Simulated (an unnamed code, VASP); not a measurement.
## HfB: VASP beside the unnamed code

```xyz
4
Lattice="2.4169 2.4169 0.0000 -2.4169 2.4169 0.0000 0.2051 0.2051 4.8338" Properties=species:S:1:pos:R:3 pbc="T T T"
Hf    0.0000    2.4169    0.0000
Hf    0.1025    0.1025    2.4169
B     0.0000    0.0000    0.0000
B     0.1025    2.5194    2.4169
```

Change from the starting cell: shear of c along a, cell held, atoms relaxed: +6.0 %.

Alike in both runs: task single point; functional PBE; k mesh 12 × 12 × 10; occupations gaussian, width 0.1 eV; no spin polarisation.

|  | VASP | unnamed code |
| --- | --- | --- |
| version | VASP 6.6.1 | unnamed code |
| potentials or method | VASP PAW PBE potentials, release 64 (Hf_pv, B), cutoff 520 eV | scalar-relativistic, plane waves, PAW |
| valence electrons in the cell | 26 | 58 |

|  | VASP | unnamed code | unnamed code less VASP |
| --- | --- | --- | --- |
| gap on the k mesh at the Fermi level (eV) | none | none | - |
| pressure (GPa) | 0.1 | 0.0 | -0.04 |
| traceless stress, the component that is largest in VASP (GPa) | -2.34 | -2.41 | -0.073 |

A gap of «none» marks a metal or a gap that the smearing closes. VASP's potentials hold 26 valence electrons a cell and the unnamed code's 58, so a difference there can come from the potentials and not from the codes.

Neither program's run includes spin-orbit coupling.
